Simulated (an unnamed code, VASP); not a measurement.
Given: the input of a run of the unnamed code on Te2Mo.

input.yaml

```yaml
crystal:
  lattice:
    - [3.494587208, 0.0, 0.0]
    - [-1.747293604, 3.0264012979, 0.0]
    - [0.0, 0.0, 13.8798146239]
  atoms:
    - { symbol: Te, position: [0.6666666667, 0.3333333333, 0.379] }
    - { symbol: Te, position: [0.3333333333, 0.6666666667, 0.879] }
    - { symbol: Te, position: [0.6666666667, 0.3333333333, 0.121] }
    - { symbol: Te, position: [0.3333333333, 0.6666666667, 0.621] }
    - { symbol: Mo, position: [0.6666666667, 0.3333333333, 0.75] }
    - { symbol: Mo, position: [0.3333333333, 0.6666666667, 0.25] }
kpoints:
  mp_grid: { grid: [9, 9, 2] }
scf:
  occupations: { method: fermi_dirac, width: 0.05 }
hamiltonian:
  xc: pbesol
  pseudopotentials: { kind: all_electron, lapw: { basis_error: 0.001 } }
output:
  forces: true
  stress: true
  eigenvalues: true
```

Potentials or basis: all-electron LAPW, scalar-relativistic.

Run with:

```bash
$ dft run input.yaml --threads 4 --pin off --max-ram 12288MiB --backend cpu --events-out ev --progress --plain --runs-dir out
```

Set up the same calculation for VASP 6.6.1. Potentials there: VASP PAW PBE potentials, release 64 (Te, Mo_sv).

As run (the cutoff follows the program's own potentials):

The input INCAR:

```
SYSTEM = Te2Mo
  PREC = Accurate
  ENCUT = 520
  EDIFF = 1E-7
  ISMEAR = -1
  SIGMA = 0.05
  LREAL = .False.
  LASPH = .True.
  NELM = 60
  ALGO = Normal
  ISIF = 2
  LWAVE = .False.
  LCHARG = .False.
  GGA = PS
  NBANDS = 35
```

The input KPOINTS:

```
Automatic mesh
0
Gamma
  9 9 2
  0 0 0
```

File POSCAR:

```
Te2Mo
1.0
    3.4945872080      0.0000000000      0.0000000000
   -1.7472936040      3.0264012979      0.0000000000
    0.0000000000      0.0000000000     13.8798146239
Te Mo
4 2
Direct
    0.6666666667      0.3333333333      0.3790000000
    0.3333333333      0.6666666667      0.8790000000
    0.6666666667      0.3333333333      0.1210000000
    0.3333333333      0.6666666667      0.6210000000
    0.6666666667      0.3333333333      0.7500000000
    0.3333333333      0.6666666667      0.2500000000
```

Potentials or basis: VASP PAW PBE potentials, release 64 (Te, Mo_sv).

Launch:

```bash
$ cat potpaw_PBE.64/Te/POTCAR potpaw_PBE.64/Mo_sv/POTCAR > POTCAR
$ mpirun -np 1 vasp_std > vasp.out
```

Both were run:

|  | VASP | unnamed code | unnamed code less VASP |
| --- | --- | --- | --- |
| gap on the k mesh at the Fermi level (eV) | 0.74 | 0.75 | +0.008 |
| least direct gap on the mesh (eV) | 1.07 | 1.07 | +0.002 |
| pressure (GPa) | 1.1 | 1.0 | -0.13 |
| traceless stress, the component that is largest in VASP (GPa) | 0.85 | 0.77 | -0.081 |
| rms of the force components (eV/Å) | 0.106 | 0.092 | -0.0147 |

VASP's potentials were made for PBE, not for PBEsol. Atom by atom the forces differ by 0.015 eV/Å (rms over components). The unnamed code ran all-electron here, and VASP with PAW potentials.

Spin-orbit coupling is off throughout.

Time and hardware:

- unnamed code: 31 s of wall time on 4 threads of an Arm Neoverse V1, started by `dft run input.yaml --threads 4 --pin off --max-ram 12288MiB --backend cpu --events-out ev --progress --plain --runs-dir out`.

Each time is that of a single run on a host shared with other jobs, which can slow it. A time includes anything else that the run computed. The unnamed code was a development build. These times show the scale of the cost.
